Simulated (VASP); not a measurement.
# GaCuSe2 (P4/mmm) in VASP: notebook

Runs on GaCuSe2. Level: PBE. Tasks: single point.

All numbers are computed with VASP 6.6.1; they aren't measurements. Logs are shortened: lines on timing, memory, paths and dates and some standing lists are left out, and cuts for length are marked.

**1. The cell of the first run**

It takes space group P4/mmm (No. 123, tetragonal). The conventional cell has a = 3.730 Å, b = 3.730 Å, c = 5.255 Å, α = 90.00°, β = 90.00°, γ = 90.00°. Within 3.5 Å of Cu (site symmetry 4/mmm) lie 6 Se at 2.63 to 2.64 Å. Within 3.5 Å of Se (site symmetry 4/mmm) lie 2 Cu at 2.63 Å and 4 Ga at 2.64 Å. Se (site symmetry 4/mmm) has 2 Ga at 2.63 Å and 4 Cu at 2.64 Å within 3.5 Å. Ga (site symmetry 4/mmm) has 6 Se at 2.63 to 2.64 Å within 3.5 Å.

**2. Single point, PBE**

File INCAR:

```
PREC = Accurate
ENCUT = 520
EDIFF = 1E-6
ISMEAR = -1
SIGMA = 0.02
LREAL = F
LASPH = T
NELM = 100
ALGO = Normal
ISIF = 2
LWAVE = F
LCHARG = F
GGA = PE
NBANDS = 26
```

File KPOINTS:

```
Automatic mesh
0
Gamma
  6 6 4
```

File POSCAR:

```
GaCuSe2
1.0
    3.7295715113      0.0000000000      0.0000000000
    0.0000000000      3.7295715113      0.0000000000
    0.0000000000      0.0000000000      5.2545561345
Cu Se Ga
1 2 1
Direct
    0.0000000000      0.0000000000      0.0000000000
    0.0000000000      0.0000000000      0.5000000000
    0.5000000000      0.5000000000      0.0000000000
    0.5000000000      0.5000000000      0.5000000000
```

Potentials or basis: VASP PAW PBE potentials, release 64 (Cu, Se, Ga_d).

The run is started by

```sh
$ cat potpaw_PBE.64/Cu/POTCAR potpaw_PBE.64/Se/POTCAR potpaw_PBE.64/Ga_d/POTCAR > POTCAR
$ mpirun -np 1 vasp_std > vasp.out
```

OUTCAR:

```text
PREC = Accurate
   ENCUT = 520
   EDIFF = 1E-6
   ISMEAR = -1
   LREAL = F
   LASPH = T
   NELM = 100
   ISIF = 2
   GGA = PE

 ion  position               nearest neighbor table
   1  0.000  0.000  0.000-   2 2.63   2 2.63   3 2.64   3 2.64   3 2.64   3 2.64
   2  0.000  0.000  0.500-   1 2.63   1 2.63   4 2.64   4 2.64   4 2.64   4 2.64
   3  0.500  0.500  0.000-   4 2.63   4 2.63   1 2.64   1 2.64   1 2.64   1 2.64
   4  0.500  0.500  0.500-   3 2.63   3 2.63   2 2.64   2 2.64   2 2.64   2 2.64

  LATTYP: Found a simple tetragonal cell.
 ALAT       =     3.7295715113
 C/A-ratio  =     1.4088900343

  Lattice vectors:

 A1 = (   3.7295715113,   0.0000000000,   0.0000000000)
 A2 = (   0.0000000000,   3.7295715113,   0.0000000000)
 A3 = (   0.0000000000,   0.0000000000,   5.2545561345)

Analysis of symmetry for initial positions (statically):
=====================================================================
 Subroutine PRICEL returns:
 Original cell was already a primitive cell.

 Routine SETGRP: Setting up the symmetry group for a
 simple tetragonal supercell.

 Subroutine GETGRP returns: Found 16 space group operations
 (whereof 16 operations were pure point group operations)
 out of a pool of 16 trial point group operations.

The static configuration has the point symmetry D_4h.

Analysis of symmetry for dynamics (positions and initial velocities):
=====================================================================
 Subroutine PRICEL returns:
 Original cell was already a primitive cell.

 Routine SETGRP: Setting up the symmetry group for a
 simple tetragonal supercell.

 Subroutine GETGRP returns: Found 16 space group operations
 (whereof 16 operations were pure point group operations)
 out of a pool of 16 trial point group operations.

The dynamic configuration has the point symmetry D_4h.

 Subroutine INISYM returns: Found 16 space group operations
 (whereof 16 operations are pure point group operations),
 and found     1 'primitive' translations

----------------------------------------------------------------------------------------

                                     Primitive cell

  volume of cell :      73.0893

  direct lattice vectors                    reciprocal lattice vectors
     3.729571511  0.000000000  0.000000000     0.268127316  0.000000000  0.000000000
     0.000000000  3.729571511  0.000000000     0.000000000  0.268127316  0.000000000
     0.000000000  0.000000000  5.254556134     0.000000000  0.000000000  0.190311032

  length of vectors
     3.729571511  3.729571511  5.254556134     0.268127316  0.268127316  0.190311032

  position of ions in fractional coordinates (direct lattice)
     0.000000000  0.000000000  0.000000000
     0.000000000  0.000000000  0.500000000
     0.500000000  0.500000000  0.000000000
     0.500000000  0.500000000  0.500000000

  ion indices of the primitive-cell ions
   primitive index   ion index
                 1           1
                 2           2
                 3           3
                 4           4

----------------------------------------------------------------------------------------

 KPOINTS: Automatic mesh

Automatic generation of k-mesh.
 Grid dimensions read from file:
 generate k-points for:    6    6    4

 Generating k-lattice:

  Cartesian coordinates                     Fractional coordinates (reciprocal lattice)
     0.044687886  0.000000000  0.000000000     0.166666667  0.000000000  0.000000000
     0.000000000  0.044687886  0.000000000     0.000000000  0.166666667  0.000000000
     0.000000000  0.000000000  0.047577758     0.000000000  0.000000000  0.250000000

  Length of vectors
     0.044687886  0.044687886  0.047577758

  Shift w.r.t. Gamma in fractional coordinates (k-lattice)
     0.000000000  0.000000000  0.000000000

 Subroutine IBZKPT returns following result:
 ===========================================

 Found     30 irreducible k-points:

 Following reciprocal coordinates:
            Coordinates               Weight
  0.000000  0.000000  0.000000      1.000000
  0.166667  0.000000  0.000000      4.000000
  0.333333  0.000000  0.000000      4.000000
  0.500000  0.000000  0.000000      2.000000
  0.166667  0.166667  0.000000      4.000000
  0.333333  0.166667  0.000000      8.000000
[... 16 lines left out ...]
  0.333333  0.000000  0.500000      4.000000
  0.500000  0.000000  0.500000      2.000000
 [... further k-points ...]
   k-points           NKPTS =     30   k-points in BZ     NKDIM =     30   number of bands    NBANDS=     26
   number of dos      NEDOS =    301   number of ions     NIONS =      4
   total plane-waves  NPLWV =  31360
   dimension x,y,z NGX =    28 NGY =   28 NGZ =   40
   dimension x,y,z NGXF=    56 NGYF=   56 NGZF=   80
   ions per type =               1   2   1
   NGX,Y,Z   is equivalent  to a cutoff of  12.48, 12.48, 12.66 a.u.
   NGXF,Y,Z  is equivalent  to a cutoff of  24.96, 24.96, 25.31 a.u.
 SYSTEM =  unknown system
   PREC   = accura    normal or accurate (medium, high low for compatibility)
   ISTART =      0    job   : 0-new  1-cont  2-samecut
   ICHARG =      2    charge: 1-file 2-atom 10-const
   ISPIN  =      1    spin polarized calculation?
   LNONCOLLINEAR =      F non collinear calculations
   LSORBIT =      F    spin-orbit coupling
   LASPH  =      T    aspherical Exc in radial PAW
   ENCUT  =  520.0 eV  38.22 Ry    6.18 a.u.   6.93  6.93  9.77*2*pi/ulx,y,z
   NELM   =    100;   NELMIN=  2; NELMDL= -5     # of ELM steps
   EDIFF  = 0.1E-05   stopping-criterion for ELM
   LREAL  =      F    real-space projection
   EDIFFG = 0.1E-04   stopping-criterion for IOM
   NSW    =      0    number of steps for IOM
   IBRION =     -1    ionic relax: 0-MD 1-quasi-New 2-CG
   NFREE  =      0    steps in history (QN), initial steepest desc. (CG)
   ISIF   =      2    stress and relaxation
   ISYM   =      2    0-nonsym 1-usesym 2-fastsym
   POTIM  = 0.5000    time-step for ionic-motion
   TEBEG  =    0.0;   TEEND  =   0.0 temperature during run
   PSTRESS=    0.0 pullay stress
   NELECT =      36.0000    total number of electrons
   NUPDOWN=      -1.0000    fix difference up-down
   EMIN   =  10.00;   EMAX   =-10.00  energy-range for DOS
   EFERMI =   0.00;   METHOD = LEGACY
   ISMEAR =    -1;   SIGMA  =   0.02  broadening in eV -4-tet -1-fermi 0-gaus
   EFERMI_NEDOS =   21; number of points for ismear=-14 and -15
   IALGO  =     38    algorithm
   IMIX   =      4    mixing-type and parameters
     AMIX     =   0.40;   BMIX     =  1.00
     AMIX_MAG =   1.60;   BMIX_MAG =  1.00
  volume/ion in A,a.u.               =      18.27       123.31
  Fermi-wavevector in a.u.,A,eV,Ry     =   1.292878  2.443186 22.742610  1.671535
  Thomas-Fermi vector in A             =   2.424559
   LORBIT       =      0    0 simple, 1 ext, 2 COOP (PROOUT), +10 PAW based schemes
   GGA     = PE    functional components
   LHFCALC =     F    Hartree Fock is set to
   AEXX    =    0.0000 exact exchange contribution
   IVDW    =     0    specifies the selected vdW correction
   LEPSILON=     F    determine dielectric tensor
   LRPA    =     F    only Hartree local field effects (RPA)
 non-spin polarized calculation
  energy-cutoff  :      520.00
  volume of cell :       73.09
 maximum number of plane-waves:      1984
 NGX is ok and might be reduce to    28

 number of electron      36.0000017 magnetization

 Free energy of the ion-electron system (eV)
  ---------------------------------------------------
  ext. energy  EPLUGINS =         0.00000000
  ---------------------------------------------------
  free energy    TOTEN  =       -14.60389032 eV

  energy without entropy =      -14.60285635  energy(sigma->0) =      -14.60337334

 E-fermi :   5.6648     XC(G=0): -10.7826

 val. band max:        5.6249221300   @ k =   0.3333   0.0000   0.5000
 cond. band min:       5.7230868448   @ k =   0.3333   0.0000   0.2500
 fundamental gap:      0.0981647148
 Fermi energy:         5.6647980208

 k-point     1 :       0.0000    0.0000    0.0000
  band No.  band energies     occupation
      1      -9.7164      2.00000
      2      -9.4982      2.00000
      3      -9.4927      2.00000
      4      -9.4415      2.00000
      5      -9.4415      2.00000
      6      -9.2874      2.00000
[... 18 lines left out ...]
     25      13.7871      0.00000
     26      13.9718      0.00000

 k-point     2 :       0.1667    0.0000    0.0000
  band No.  band energies     occupation
      1      -9.6792      2.00000
      2      -9.5037      2.00000
      3      -9.4912      2.00000
      4      -9.4464      2.00000
      5      -9.4411      2.00000
      6      -9.0988      2.00000
[... 18 lines left out ...]
     25      13.8655      0.00000
     26      14.7460      0.00000

 k-point     3 :       0.3333    0.0000    0.0000
  band No.  band energies     occupation
      1      -9.6287      2.00000
      2      -9.5256      2.00000
      3      -9.4771      2.00000
      4      -9.4561      2.00000
      5      -9.4402      2.00000
      6      -8.5456      2.00000
[... 18 lines left out ...]
     25      13.4239      0.00000
     26      14.1603      0.00000

 k-point     4 :       0.5000    0.0000    0.0000
  band No.  band energies     occupation
      1      -9.6091      2.00000
      2      -9.5365      2.00000
      3      -9.4699      2.00000
      4      -9.4609      2.00000
      5      -9.4397      2.00000
      6      -7.9689      2.00000
[... 18 lines left out ...]
     25      12.7328      0.00000
     26      12.9987      0.00000
[... 496 lines left out ...]
      1      -9.6485      2.00000
      2      -9.5037      2.00000
      3      -9.4907      2.00000
      4      -9.4490      2.00000
      5      -9.4428      2.00000
      6      -8.4076      2.00000
[... 18 lines left out ...]
     25      12.8141      0.00000
     26      13.2999      0.00000

 k-point    23 :       0.3333    0.0000    0.5000
  band No.  band energies     occupation
      1      -9.5619      2.00000
      2      -9.5256      2.00000
      3      -9.4726      2.00000
      4      -9.4597      2.00000
      5      -9.4419      2.00000
      6      -8.0901      2.00000
[... 18 lines left out ...]
     25      12.1721      0.00000
     26      13.8658      0.00000

 k-point    24 :       0.5000    0.0000    0.5000
  band No.  band energies     occupation
      1      -9.5365      2.00000
      2      -9.5304      2.00000
      3      -9.4647      2.00000
      4      -9.4601      2.00000
      5      -9.4414      2.00000
      6      -7.8740      2.00000
[... 18 lines left out ...]
     25      11.2653      0.00000
     26      13.3968      0.00000

 [... further k-points ...]

------------------------ aborting loop because EDIFF is reached ----------------------------------------

  FORCE on cell =-STRESS in cart. coord.  units (eV):
  Direction    XX          YY          ZZ          XY          YZ          ZX
  --------------------------------------------------------------------------------------
  -------------------------------------------------------------------------------------
  Total        1.1078127      1.1078127      1.0879619      0.0000000      0.0000000      0.0000000
  in kB       24.2841561     24.2841561     23.8490097      0.0000000      0.0000000      0.0000000
  external PRESSURE =      24.1391073 kB  Pullay stress =       0.0000000 kB

 VOLUME and BASIS-vectors are now :
 -----------------------------------------------------------------------------
  energy-cutoff  :      520.00
  volume of cell :       73.09
      direct lattice vectors                 reciprocal lattice vectors
     3.729571511  0.000000000  0.000000000     0.268127316  0.000000000  0.000000000
     0.000000000  3.729571511  0.000000000     0.000000000  0.268127316  0.000000000
     0.000000000  0.000000000  5.254556134     0.000000000  0.000000000  0.190311032

 POSITION                                       TOTAL-FORCE (eV/Angst)
 -----------------------------------------------------------------------------------
      0.00000      0.00000      0.00000         0.000000      0.000000      0.000000
      0.00000      0.00000      2.62728         0.000000      0.000000      0.000000
      1.86479      1.86479      0.00000         0.000000      0.000000      0.000000
      1.86479      1.86479      2.62728         0.000000      0.000000      0.000000
 -----------------------------------------------------------------------------------
    total drift:                                0.000000      0.000000      0.000000

  FREE ENERGIE OF THE ION-ELECTRON SYSTEM (eV)
  ---------------------------------------------------
  free  energy   TOTEN  =       -14.6038903223 eV

  energy  without entropy=      -14.6028563503  energy(sigma->0) =      -14.60337334
```

Wall time 59 s (1 thread of Intel Xeon Platinum 8259CL at 2.50GHz (Skylake/Cascade Lake), shared host); peak memory 0.21 GiB.

What came out:

| Item | Value |
| --- | --- |
| Free energy | -14.6039 eV |
| Pressure | 2.4 GPa |
| Band gap on the k mesh | zero (bands 18 and 19 overlap by 2.66 eV) |

With open d or f shells a metallic result of PBE can be an artefact of self-interaction; +U or a hybrid may open a gap.

**3. Single point, PBE**

File INCAR:

```
SYSTEM = GaCuSe2
ALGO     = Normal         ! electronic algorithm
EDIFF    = 1E-6           ! SCF threshold, eV
ENCUT    = 520            ! plane-wave cutoff, eV
GGA      = PE             ! functional
ISIF     = 2              ! what is computed and relaxed
ISMEAR   = -1             ! smearing method
LASPH    = .TRUE.         ! aspherical terms in the spheres
LCHARG   = .TRUE.         ! write CHGCAR
LELF     = .TRUE.         ! ELF
LREAL    = .FALSE.        ! projectors in reciprocal space
LVHAR    = .TRUE.       
LWAVE    = .FALSE.        ! write WAVECAR
NBANDS   = 26             ! bands
NELM     = 80             ! most SCF steps
PREC     = Accurate       ! precision mode
SIGMA    = 0.02           ! smearing width, eV
```

File KPOINTS:

```
Automatic mesh
0
Gamma
  6 6 4
  0 0 0.5
```

POSCAR is that of step 2.

Potentials or basis: VASP PAW PBE potentials, release 64 (Cu, Se, Ga_d).

The run is started by

```sh
$ cat potpaw_PBE.64/Cu/POTCAR potpaw_PBE.64/Se/POTCAR potpaw_PBE.64/Ga_d/POTCAR > POTCAR
$ mpirun -np 1 vasp_std > vasp.out
```

It took 42 s on 1 thread of Intel Xeon Platinum 8259CL at 2.50GHz (Skylake/Cascade Lake), shared host; peak memory 0.19 GiB.

Results (log left out):

```
Free energy            : -14.5128 eV
Pressure               : 2.3 GPa
Band gap on the k mesh : zero (bands 18 and 19 overlap by 2.46 eV)
```

Stress tensor (GPa, compression positive):
```
2.18 0.00 0.00
0.00 2.18 0.00
0.00 0.00 2.60
```

Levels at points of the mesh, in eV from the Fermi level:
| k point | band 16 | band 17 | band 18 | band 19 | band 20 | band 21 |
| --- | --- | --- | --- | --- | --- | --- |
| (0.00, 0.00, 0.12) | -2.38 | -1.24 | -1.24 | -1.24 | 1.74 | 3.96 |

With open d or f shells a metallic result of PBE can be an artefact of self-interaction; +U or a hybrid may open a gap.

**4. Single point, PBE**

File INCAR:

```
  ALGO = Normal
  EDIFF = 1E-6
  ENCUT = 520
  GGA = PE
  ISIF = 2
  ISMEAR = 0
  LASPH = T
  LCHARG = F
  LREAL = F
  LWAVE = F
  NBANDS = 26
  NELM = 60
  PREC = Accurate
  SIGMA = 0.5
```

File KPOINTS:

```
k-points
0
Gamma
  6 6 4
```

POSCAR is that of step 3.

The run is started by

```sh
$ cat potpaw_PBE.64/Cu/POTCAR potpaw_PBE.64/Se/POTCAR potpaw_PBE.64/Ga_d/POTCAR > POTCAR
$ mpirun -np 1 vasp_std > vasp.out
```

Run time: 54 s. Hardware: 1 thread of Intel Xeon Platinum 8259CL at 2.50GHz (Skylake/Cascade Lake), shared host; peak memory 0.21 GiB.

Results (log left out):

```yaml
Free_energy: -14.6831 eV
Pressure: 2.5 GPa
Band_gap_on_the_k_mesh: zero (bands 18 and 19 overlap by 2.63 eV)
```

Stress tensor (GPa, compression positive):
```
2.65 0.00 0.00
0.00 2.65 0.00
0.00 0.00 2.30
```

Levels at points of the mesh, in eV from the Fermi level:
| k point | band 15 | band 16 | band 17 | band 18 | band 19 | band 20 | band 21 | band 22 |
| --- | --- | --- | --- | --- | --- | --- | --- | --- |
| (0.00, 0.00, 0.00) | -2.41 | -2.24 | -1.19 | -1.05 | -1.05 | 1.36 | 4.08 | 7.97 |
| (0.50, 0.00, 0.00) | -2.01 | -1.96 | -1.66 | 0.31 | 1.85 | 2.34 | 3.66 | 5.52 |
| (0.50, 0.50, 0.00) | -2.60 | -2.60 | -2.34 | -2.20 | -2.02 | 0.35 | 4.38 | 4.38 |
| (0.00, 0.00, 0.50) | -1.91 | -1.84 | -1.84 | -1.47 | 0.43 | 2.23 | 4.49 | 6.02 |
| (0.50, 0.00, 0.50) | -1.30 | -1.17 | 0.58 | 0.61 | 1.91 | 2.29 | 2.67 | 3.96 |
| (0.50, 0.50, 0.50) | -2.26 | -2.20 | -2.10 | -1.92 | 1.15 | 3.78 | 4.11 | 6.69 |

Caveat: so wide a smearing shifts energies and pressures.

**5. Single point, PBE**

File INCAR:

```
ALGO = Normal
EDIFF = 1E-6
ENCUT = 520
GGA = PE
ISIF = 2
ISMEAR = 1
LASPH = T
LCHARG = F
LREAL = F
LWAVE = F
NBANDS = 26
NELM = 60
PREC = Accurate
SIGMA = 0.2
```

KPOINTS is that of step 4.

POSCAR is that of step 4.

The run is started by

```sh
$ cat potpaw_PBE.64/Cu/POTCAR potpaw_PBE.64/Se/POTCAR potpaw_PBE.64/Ga_d/POTCAR > POTCAR
$ mpirun -np 1 vasp_std > vasp.out
```

Wall time 54 s (1 thread of Intel Xeon Platinum 8259CL at 2.50GHz (Skylake/Cascade Lake), shared host); peak memory 0.2 GiB.

It converged, with:

```
Free energy            : -14.6022 eV
Pressure               : 2.3 GPa
Band gap on the k mesh : zero (bands 18 and 19 overlap by 2.65 eV)
```

Levels at points of the mesh, in eV from the Fermi level:
| k point | band 14 | band 15 | band 16 | band 17 | band 18 | band 19 | band 20 | band 21 | band 22 | band 23 |
| --- | --- | --- | --- | --- | --- | --- | --- | --- | --- | --- |
| (0.00, 0.00, 0.00) | -2.42 | -2.42 | -2.24 | -1.18 | -1.06 | -1.06 | 1.35 | 4.08 | 7.97 | 7.97 |
| (0.50, 0.00, 0.00) | -2.31 | -2.02 | -1.97 | -1.65 | 0.29 | 1.85 | 2.35 | 3.67 | 5.51 | 6.43 |
| (0.50, 0.50, 0.00) | -2.89 | -2.61 | -2.61 | -2.34 | -2.22 | -2.05 | 0.35 | 4.38 | 4.38 | 9.46 |
| (0.00, 0.00, 0.50) | -1.92 | -1.92 | -1.85 | -1.85 | -1.48 | 0.43 | 2.23 | 4.49 | 6.02 | 6.41 |
| (0.50, 0.00, 0.50) | -2.24 | -1.30 | -1.17 | 0.56 | 0.61 | 1.92 | 2.29 | 2.67 | 3.96 | 4.39 |
| (0.50, 0.50, 0.50) | -2.27 | -2.27 | -2.22 | -2.12 | -1.92 | 1.15 | 3.79 | 4.11 | 6.69 | 7.32 |

**6. Overview**

| k mesh | smearing | gap on the mesh (eV) | pressure (GPa) |
| --- | --- | --- | --- |
| 6 × 6 × 4 | fermi-dirac 0.02 eV | none | 2.4 |
| 6 × 6 × 4, shifted | fermi-dirac 0.02 eV | none | 2.3 |
| 6 × 6 × 4 | gaussian 0.5 eV | none | 2.5 |
| 6 × 6 × 4 | methfessel-paxton 0.2 eV | none | 2.3 |

Alike in all rows: task single point; level PBE; potentials or basis VASP PAW PBE potentials, release 64 (Cu, Se, Ga_d); no spin polarisation; cell as given; cutoff (eV) 520.

Caveats: so wide a smearing shifts energies and pressures (at least some runs).

Absolute energies hang on the potentials; compare differences alone.

The gap in the log of VASP goes by the Fermi energy; the results here count the filled bands.